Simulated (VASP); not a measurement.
A run of VASP 6.6.1 is set up as follows.

Contents of INCAR:

```
  ALGO = Normal
  EDIFF = 1E-6
  ENCUT = 520
  GGA = PE
  GGA_COMPAT = False
  ISIF = 2
  ISMEAR = 0
  LASPH = True
  LCHARG = False
  LREAL = False
  LWAVE = False
  NBANDS = 12
  NELM = 120
  PREC = Accurate
  SIGMA = 0.1
```

KPOINTS

```
k-points
0
Gamma
  8 8 4
```

POSCAR

```
Mg
1.0
   -4.3440017400      0.0000000000      0.0000000000
    2.1720008700     -5.6722537600      0.0000000000
    0.0000000000      0.0000000000      8.2313904500
Mg
4
Direct
    0.6677111700      0.3354223400      0.9396622500
    0.3322888300      0.6645776600      0.0603377500
    0.6677111700      0.3354223400      0.5603377500
    0.3322888300      0.6645776600      0.4396622500
```

Potentials or basis: VASP PAW PBE potentials, release 64 (Mg).

Run with:

```bash
$ cat potpaw_PBE.64/Mg/POTCAR > POTCAR
$ mpirun -np 1 vasp_std > vasp.out
```

Task: Predict the largest force.

Result: 0.367 eV/Å.

Task: What does it give for the pressure?

Result: -1.5 GPa.

Stress tensor (GPa, compression positive):
```
-1.75  0.00  0.00
 0.00 -1.64  0.00
 0.00  0.00 -1.24
```

The PBE single point behind this (4 atoms in its input) took 2.3 min on one MPI rank of Intel Xeon Platinum 8259CL (Skylake/Cascade Lake). The host was shared with other jobs, which can slow a run.
